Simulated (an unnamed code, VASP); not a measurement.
MoSe2: VASP beside the unnamed code

File INCAR:

```
SYSTEM = MoSe2
PREC     = Accurate       ! precision mode
ENCUT    = 400            ! plane-wave cutoff, eV
EDIFF    = 1E-6           ! SCF threshold, eV
ISMEAR   = 0              ! smearing method
SIGMA    = 0.02           ! smearing width, eV
LREAL    = .False.        ! projectors in reciprocal space
LASPH    = .True.         ! aspherical terms in the spheres
NELM     = 120            ! most SCF steps
ALGO     = Normal         ! electronic algorithm
ISIF     = 2              ! what is computed and relaxed
LWAVE    = .False.        ! write WAVECAR
LCHARG   = .False.        ! write CHGCAR
LDIPOL   = .True.       
IDIPOL   = 3            
DIPOL    = 0.5 0.5 0.500
GGA      = PE             ! functional
IVDW     = 12             ! dispersion correction
NBANDS   = 20             ! bands
GGA_COMPAT= .False.      
NELMDL   = -8
```

The input KPOINTS:

```
regular mesh
0
Gamma
  9 9 1
  0 0 0
```

Contents of POSCAR:

```
MoSe2
1.0
    3.4130000000      0.0000000000      0.0000000000
   -1.7065000000      2.9557447031      0.0000000000
    0.0000000000      0.0000000000     32.6832869434
Se Mo
2 1
Direct
    0.3333333333      0.6666666667      0.4514010548
    0.3333333333      0.6666666667      0.5485761035
    0.0000000000      0.0000000000      0.4999876968
```

Input for the unnamed code:

```yaml
crystal:
  lattice:
    - [3.413, 0.0, 0.0]
    - [-1.7065, 2.9557447031, 0.0]
    - [0.0, 0.0, 32.6832869434]
  atoms:
    - { symbol: Se, position: [0.3333333333, 0.6666666667, 0.4514010548] }
    - { symbol: Mo, position: [0.0, 0.0, 0.4999876968] }
    - { symbol: Se, position: [0.3333333333, 0.6666666667, 0.5485761035] }
  periodic: [true, true, false]
basis:
  ecutwfc: 420
kpoints:
  mp_grid: { grid: [9, 9, 1] }
hamiltonian:
  xc: pbe
  pseudopotentials: { kind: paw, paw: { folder: soft_1 } }
  dispersion: d3bj
scf:
  occupations: { method: gaussian, width: 0.02 }
output:
  forces: true
  stress: true
  eigenvalues: true
```

Alike in both runs: task single point; functional PBE; dispersion D3(BJ); k mesh 9 × 9 × 1; occupations gaussian, width 0.02 eV; no spin polarisation.

|  | VASP | unnamed code |
| --- | --- | --- |
| version | VASP 6.6.1 | unnamed code |
| potentials or method | VASP PAW PBE potentials, release 64 (Se, Mo_sv), cutoff 400 eV | scalar-relativistic, plane waves, PAW |
| valence electrons in the cell | 26 | 46 |

```tsv
	VASP	unnamed code	unnamed code less VASP
gap on the k mesh at the Fermi level (eV)	0.86	0.87	+0.006
least direct gap on the mesh (eV)	1.14	1.14	+0.001
rms of the force components (eV/Å)	0.366	0.347	-0.0194
```

VASP's potentials hold 26 valence electrons a cell and the unnamed code's 46, so a difference there can come from the potentials and not from the codes. The unnamed code's warnings: structure snapped to symmetry.

How long it took:

- unnamed code: 11 s of wall time on 2 threads of an Arm Neoverse N1, started by `dft run input.yaml --threads 2 --pin off --max-ram 6144MiB --backend cpu --events-out ev --progress --plain --runs-dir out`.

Each time is that of a single run on a shared host, so it is rough. A run may also have computed things that aren't shown. The unnamed code was a development build.
